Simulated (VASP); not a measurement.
# TiAl (R-3m) in VASP: notebook

The runs below take TiAl through single point, with PBEsol.

Program: VASP 6.6.1. These are calculated values, not measurements. Logs are shortened: lines on timing, memory, paths and dates and some standing lists are left out, and cuts for length are marked.

## Step 1: The cell of the first run

Symmetry: R-3m, No. 166, trigonal system. The conventional cell has a = 4.746 Å, b = 4.746 Å, c = 4.941 Å, α = 90.00°, β = 90.00°, γ = 120.00°. Ti (site symmetry -3m) has 8 Al at 2.47 to 2.86 Å and 6 Ti at 3.20 Å within 3.3 Å. Al (site symmetry -3m) has 8 Ti at 2.47 to 2.86 Å and 6 Al at 3.20 Å within 3.3 Å.

## Step 2: Single point, PBEsol

INCAR reads:

```
PREC     = Accurate       # precision mode
ENCUT    = 520            # plane-wave cutoff, eV
EDIFF    = 1E-6           # SCF threshold, eV
ISMEAR   = 0              # smearing method
SIGMA    = 0.15           # smearing width, eV
LREAL    = False          # projectors in reciprocal space
LASPH    = True           # aspherical terms in the spheres
NELM     = 100            # most SCF steps
ALGO     = Fast           # electronic algorithm
ISIF     = 2              # what is computed and relaxed
LWAVE    = False          # write WAVECAR
LCHARG   = False          # write CHGCAR
GGA      = PS             # functional
NBANDS   = 14             # bands
```

KPOINTS reads:

```
regular mesh
0
Gamma
  16 16 16
```

POSCAR reads:

```
TiAl
1.0
    3.1882318877     -0.1678016783     -0.1678016783
   -0.1678016783      3.1882318877     -0.1678016783
   -0.1678016783     -0.1678016783      3.1882318877
Ti Al
1 1
Direct
    0.0000000000      0.0000000000      0.0000000000
    0.5000000000      0.5000000000      0.5000000000
```

Potentials or basis: VASP PAW PBE potentials, release 64 (Ti_sv, Al).

Command:

```
$ cat potpaw_PBE.64/Ti_sv/POTCAR potpaw_PBE.64/Al/POTCAR > POTCAR
$ mpirun -np 1 vasp_std > vasp.out
```

OUTCAR:

```text
PREC = Accurate
   ENCUT = 520
   EDIFF = 1E-6
   ISMEAR = 0
   LREAL = False
   LASPH = True
   NELM = 100
   ISIF = 2
   GGA = PS

 ion  position               nearest neighbor table
   1  0.000  0.000  0.000-   2 2.47   2 2.47   2 2.86   2 2.86   2 2.86   2 2.86   2 2.86   2 2.86

   2  0.500  0.500  0.500-   1 2.47   1 2.47   1 2.86   1 2.86   1 2.86   1 2.86   1 2.86   1 2.86

  LATTYP: Found a trigonal (rhomboedric) cell.
 ALAT       =     3.1970513565
 COS(alpha) =    -0.1019283747

  Lattice vectors:

 A1 = (   3.1882318877,  -0.1678016783,  -0.1678016783)
 A2 = (  -0.1678016783,   3.1882318877,  -0.1678016783)
 A3 = (  -0.1678016783,  -0.1678016783,   3.1882318877)

Analysis of symmetry for initial positions (statically):
=====================================================================
 Subroutine PRICEL returns:
 Original cell was already a primitive cell.

 Routine SETGRP: Setting up the symmetry group for a
 trigonal (rhombohedral) supercell.

 Subroutine GETGRP returns: Found 12 space group operations
 (whereof 12 operations were pure point group operations)
 out of a pool of 12 trial point group operations.

The static configuration has the point symmetry D_3d.

Analysis of symmetry for dynamics (positions and initial velocities):
=====================================================================
 Subroutine PRICEL returns:
 Original cell was already a primitive cell.

 Routine SETGRP: Setting up the symmetry group for a
 trigonal (rhombohedral) supercell.

 Subroutine GETGRP returns: Found 12 space group operations
 (whereof 12 operations were pure point group operations)
 out of a pool of 12 trial point group operations.

The dynamic configuration has the point symmetry D_3d.

 Subroutine INISYM returns: Found 12 space group operations
 (whereof 12 operations are pure point group operations),
 and found     1 'primitive' translations

----------------------------------------------------------------------------------------

                                     Primitive cell

  volume of cell :      32.1290

  direct lattice vectors                    reciprocal lattice vectors
     3.188231888 -0.167801678 -0.167801678     0.315498492  0.017527694  0.017527694
    -0.167801678  3.188231888 -0.167801678     0.017527694  0.315498492  0.017527694
    -0.167801678 -0.167801678  3.188231888     0.017527694  0.017527694  0.315498492

  length of vectors
     3.197051357  3.197051357  3.197051357     0.316470755  0.316470755  0.316470755

  position of ions in fractional coordinates (direct lattice)
     0.000000000  0.000000000  0.000000000
     0.500000000  0.500000000  0.500000000

  ion indices of the primitive-cell ions
   primitive index   ion index
                 1           1
                 2           2

----------------------------------------------------------------------------------------

 KPOINTS: regular mesh

Automatic generation of k-mesh.
 Grid dimensions read from file:
 generate k-points for:   16   16   16

 Generating k-lattice:

  Cartesian coordinates                     Fractional coordinates (reciprocal lattice)
     0.019718656  0.001095481  0.001095481     0.062500000  0.000000000  0.000000000
     0.001095481  0.019718656  0.001095481     0.000000000  0.062500000  0.000000000
     0.001095481  0.001095481  0.019718656     0.000000000  0.000000000  0.062500000

  Length of vectors
     0.019779422  0.019779422  0.019779422

  Shift w.r.t. Gamma in fractional coordinates (k-lattice)
     0.000000000  0.000000000  0.000000000

 Subroutine IBZKPT returns following result:
 ===========================================

 Found    417 irreducible k-points:

 Following reciprocal coordinates:
            Coordinates               Weight
  0.000000  0.000000  0.000000      1.000000
  0.062500 -0.000000 -0.000000      6.000000
  0.125000 -0.000000 -0.000000      6.000000
  0.187500 -0.000000 -0.000000      6.000000
  0.250000 -0.000000 -0.000000      6.000000
  0.312500 -0.000000 -0.000000      6.000000
[... 16 lines left out ...]
 -0.125000  0.062500  0.000000     12.000000
 -0.062500  0.062500  0.000000      6.000000
 [... further k-points ...]
   k-points           NKPTS =    417   k-points in BZ     NKDIM =    417   number of bands    NBANDS=     14
   number of dos      NEDOS =    301   number of ions     NIONS =      2
   total plane-waves  NPLWV =  13824
   dimension x,y,z NGX =    24 NGY =   24 NGZ =   24
   dimension x,y,z NGXF=    48 NGYF=   48 NGZF=   48
   ions per type =               1   1
   NGX,Y,Z   is equivalent  to a cutoff of  12.48, 12.48, 12.48 a.u.
   NGXF,Y,Z  is equivalent  to a cutoff of  24.96, 24.96, 24.96 a.u.
 SYSTEM =  unknown system
   PREC   = accura    normal or accurate (medium, high low for compatibility)
   ISTART =      0    job   : 0-new  1-cont  2-samecut
   ICHARG =      2    charge: 1-file 2-atom 10-const
   ISPIN  =      1    spin polarized calculation?
   LNONCOLLINEAR =      F non collinear calculations
   LSORBIT =      F    spin-orbit coupling
   LASPH  =      T    aspherical Exc in radial PAW
   ENCUT  =  520.0 eV  38.22 Ry    6.18 a.u.   5.94  5.94  5.94*2*pi/ulx,y,z
   NELM   =    100;   NELMIN=  2; NELMDL= -5     # of ELM steps
   EDIFF  = 0.1E-05   stopping-criterion for ELM
   LREAL  =      F    real-space projection
   EDIFFG = 0.1E-04   stopping-criterion for IOM
   NSW    =      0    number of steps for IOM
   IBRION =     -1    ionic relax: 0-MD 1-quasi-New 2-CG
   NFREE  =      0    steps in history (QN), initial steepest desc. (CG)
   ISIF   =      2    stress and relaxation
   ISYM   =      2    0-nonsym 1-usesym 2-fastsym
   POTIM  = 0.5000    time-step for ionic-motion
   TEBEG  =    0.0;   TEEND  =   0.0 temperature during run
   PSTRESS=    0.0 pullay stress
   NELECT =      15.0000    total number of electrons
   NUPDOWN=      -1.0000    fix difference up-down
   EMIN   =  10.00;   EMAX   =-10.00  energy-range for DOS
   EFERMI =   0.00;   METHOD = LEGACY
   ISMEAR =     0;   SIGMA  =   0.15  broadening in eV -4-tet -1-fermi 0-gaus
   EFERMI_NEDOS =   21; number of points for ismear=-14 and -15
   IALGO  =     68    algorithm
   IMIX   =      4    mixing-type and parameters
     AMIX     =   0.40;   BMIX     =  1.00
     AMIX_MAG =   1.60;   BMIX_MAG =  1.00
  volume/ion in A,a.u.               =      16.06       108.41
  Fermi-wavevector in a.u.,A,eV,Ry     =   1.270007  2.399964 21.945065  1.612917
  Thomas-Fermi vector in A             =   2.403017
   LORBIT       =      0    0 simple, 1 ext, 2 COOP (PROOUT), +10 PAW based schemes
   GGA     = PS    functional components
   LHFCALC =     F    Hartree Fock is set to
   AEXX    =    0.0000 exact exchange contribution
   IVDW    =     0    specifies the selected vdW correction
   LEPSILON=     F    determine dielectric tensor
   LRPA    =     F    only Hartree local field effects (RPA)
 non-spin polarized calculation
 RMM-DIIS sequential band-by-band and
 Gauss-broadening in eV      SIGMA  =   0.15
  energy-cutoff  :      520.00
  volume of cell :       32.13
 maximum number of plane-waves:       878
   NGX = 11   NGY = 11   NGZ = 11

 number of electron      14.9999990 magnetization

 Free energy of the ion-electron system (eV)
  ---------------------------------------------------
  ext. energy  EPLUGINS =         0.00000000
  ---------------------------------------------------
  free energy    TOTEN  =       -12.58792254 eV

  energy without entropy =      -12.55595006  energy(sigma->0) =      -12.57193630

 E-fermi :   8.4605     XC(G=0): -11.1714

 val. band max:        8.4589672030   @ k =  -0.2500  -0.4375   0.1875
 cond. band min:       8.4625568784   @ k =   0.5000   0.1250   0.0625
 fundamental gap:      0.0035896754
 Fermi energy:         8.4604708144

 k-point     1 :       0.0000    0.0000    0.0000
  band No.  band energies     occupation
      1     -47.9992      2.00000
      2     -24.3467      2.00000
      3     -24.2993      2.00000
      4     -24.2993      2.00000
      5      -0.5559      2.00000
      6       7.2762      2.00000
      7       7.2762      2.00000
      8       9.8618      0.00000
      9      10.4633      0.00000
     10      10.4633      0.00000
     11      13.0054      0.00000
     12      13.3861      0.00000
     13      13.3861      0.00000
     14      17.7687      0.00000

 k-point     2 :       0.0625   -0.0000   -0.0000
  band No.  band energies     occupation
      1     -47.9986      2.00000
      2     -24.3485      2.00000
      3     -24.3034      2.00000
      4     -24.2988      2.00000
      5      -0.4923      2.00000
      6       7.2436      2.00000
      7       7.3014      2.00000
      8       9.7887      0.00000
      9      10.3853      0.00000
     10      10.4358      0.00000
     11      12.8631      0.00000
     12      13.4251      0.00000
     13      13.5047      0.00000
     14      17.6770      0.00000

 k-point     3 :       0.1250   -0.0000   -0.0000
  band No.  band energies     occupation
      1     -47.9971      2.00000
      2     -24.3564      2.00000
      3     -24.3124      2.00000
      4     -24.2974      2.00000
      5      -0.3028      2.00000
      6       7.1183      2.00000
      7       7.3737      2.00000
      8       9.5862      0.00000
      9      10.1894      0.00000
     10      10.4028      0.00000
     11      12.3279      0.00000
     12      13.8069      0.00000
     13      13.8241      0.00000
     14      17.4038      0.00000
[... 324 lines left out ...]
 k-point    23 :      -0.1250    0.0625    0.0000
  band No.  band energies     occupation
      1     -47.9966      2.00000
      2     -24.3559      2.00000
      3     -24.3149      2.00000
      4     -24.2997      2.00000
      5      -0.2734      2.00000
      6       7.1978      2.00000
      7       7.3846      2.00000
      8       9.5100      0.00000
      9      10.0958      0.00000
     10      10.2924      0.00000
     11      12.4760      0.00000
     12      13.7218      0.00000
     13      13.9043      0.00000
     14      17.5628      0.00000

 k-point    24 :      -0.0625    0.0625    0.0000
  band No.  band energies     occupation
      1     -47.9981      2.00000
      2     -24.3494      2.00000
      3     -24.3058      2.00000
      4     -24.3003      2.00000
      5      -0.4456      2.00000
      6       7.2854      2.00000
      7       7.3000      2.00000
      8       9.7210      0.00000
      9      10.3067      0.00000
     10      10.3414      0.00000
     11      12.8876      0.00000
     12      13.4510      0.00000
     13      13.5856      0.00000
     14      17.7664      0.00000

 [... further k-points ...]

------------------------ aborting loop because EDIFF is reached ----------------------------------------

  FORCE on cell =-STRESS in cart. coord.  units (eV):
  Direction    XX          YY          ZZ          XY          YZ          ZX
  --------------------------------------------------------------------------------------
  -------------------------------------------------------------------------------------
  Total        0.1107712      0.1107712      0.1107712      2.7740947      2.7740947      2.7740947
  in kB        5.5238209      5.5238209      5.5238209    138.3356273    138.3356273    138.3356273
  external PRESSURE =       5.5238209 kB  Pullay stress =       0.0000000 kB

 VOLUME and BASIS-vectors are now :
 -----------------------------------------------------------------------------
  energy-cutoff  :      520.00
  volume of cell :       32.13
      direct lattice vectors                 reciprocal lattice vectors
     3.188231888 -0.167801678 -0.167801678     0.315498492  0.017527694  0.017527694
    -0.167801678  3.188231888 -0.167801678     0.017527694  0.315498492  0.017527694
    -0.167801678 -0.167801678  3.188231888     0.017527694  0.017527694  0.315498492

 POSITION                                       TOTAL-FORCE (eV/Angst)
 -----------------------------------------------------------------------------------
      0.00000      0.00000      0.00000        -0.000000     -0.000000     -0.000000
      1.42631      1.42631      1.42631         0.000000      0.000000      0.000000
 -----------------------------------------------------------------------------------
    total drift:                                0.000000      0.000000      0.000000

  FREE ENERGIE OF THE ION-ELECTRON SYSTEM (eV)
  ---------------------------------------------------
  free  energy   TOTEN  =       -12.5879225389 eV

  energy  without entropy=      -12.5559500617  energy(sigma->0) =      -12.57193630
```

Wall time 78 s (1 thread of Intel Xeon 6975P-C (Granite Rapids), shared host); peak memory 0.3 GiB.

Results:

```yaml
Free_energy: -12.5879 eV
Pressure: 0.6 GPa
Band_gap_on_the_k_mesh: zero (an odd number of electrons rules out a gap without spin polarisation)
```

Levels at points of the mesh, in eV from the Fermi level:
| k point | band 4 | band 5 | band 6 | band 7 | band 8 | band 9 | band 10 | band 11 |
| --- | --- | --- | --- | --- | --- | --- | --- | --- |
| (0.00, 0.00, 0.00) | -32.76 | -9.02 | -1.18 | -1.18 | 1.40 | 2.00 | 2.00 | 4.54 |
| (0.50, 0.00, 0.00) | -32.75 | -5.70 | -4.93 | -0.54 | -0.10 | 0.91 | 2.05 | 3.23 |
| (0.50, 0.50, 0.00) | -32.75 | -4.84 | -2.45 | -1.29 | -1.05 | 0.75 | 0.92 | 2.87 |
| (0.50, 0.50, 0.50) | -32.90 | -3.08 | -3.08 | -2.47 | 0.45 | 2.47 | 2.47 | 2.91 |

Caveat: the PAW data sets were made with another functional, which shifts forces and pressure a little.

## Step 3: Single point, PBEsol

INCAR reads:

```
SYSTEM = TiAl
ALGO     = Fast           ! electronic algorithm
EDIFF    = 1E-6           ! SCF threshold, eV
ENCUT    = 520            ! plane-wave cutoff, eV
GGA      = PS             ! functional
ISIF     = 2              ! what is computed and relaxed
ISMEAR   = 0              ! smearing method
LASPH    = .True.         ! aspherical terms in the spheres
LCHARG   = .True.         ! write CHGCAR
LELF     = .True.         ! ELF
LREAL    = .False.        ! projectors in reciprocal space
LVHAR    = .True.       
LWAVE    = .False.        ! write WAVECAR
NBANDS   = 14             ! bands
NELM     = 100            ! most SCF steps
PREC     = Accurate       ! precision mode
SIGMA    = 0.15           ! smearing width, eV
```

KPOINTS reads:

```
k-points
0
Gamma
  16 16 16
  0 0 0
```

POSCAR reads:

```
TiAl
1.0
    3.1910546796      0.1994409175      0.1994409175
    0.1994409175      3.1910546796      0.1994409175
    0.1994409175      0.1994409175      3.1910546796
Ti Al
1 1
Direct
    0.0000000000      0.0000000000      0.0000000000
    0.5000000000      0.5000000000      0.5000000000
```

Potentials or basis: VASP PAW PBE potentials, release 64 (Ti_sv, Al).

Command:

```
$ cat potpaw_PBE.64/Ti_sv/POTCAR potpaw_PBE.64/Al/POTCAR > POTCAR
$ mpirun -np 1 vasp_std > vasp.out
```

Run time: 74 s. Hardware: 1 thread of Intel Xeon 6975P-C (Granite Rapids), shared host; peak memory 0.3 GiB.

It converged, with:

* Free energy: -12.7881 eV
* Pressure: 1.0 GPa
* Band gap on the k mesh: zero (an odd number of electrons rules out a gap without spin polarisation)

Stress tensor (GPa, compression positive):
```
 1.04 -4.07 -4.07
-4.07  1.04 -4.07
-4.07 -4.07  1.04
```

Levels at points of the mesh, in eV from the Fermi level:
```csv
k point,band 4,band 5,band 6,band 7,band 8,band 9,band 10,band 11
"(0.00, 0.00, 0.00)",-32.71,-8.90,-1.12,-1.12,1.55,1.55,2.20,4.69
"(0.50, 0.00, 0.00)",-32.73,-5.59,-4.83,-0.67,0.37,0.69,1.92,3.22
"(0.50, 0.50, 0.00)",-32.77,-4.75,-2.30,-1.28,-0.96,0.86,0.94,2.83
"(0.50, 0.50, 0.50)",-32.87,-3.29,-2.54,-2.54,-0.23,2.85,2.85,3.24
```

Caveat: the PAW data sets were made with another functional, which shifts forces and pressure a little.

(Part 1 of 2 ends here.)
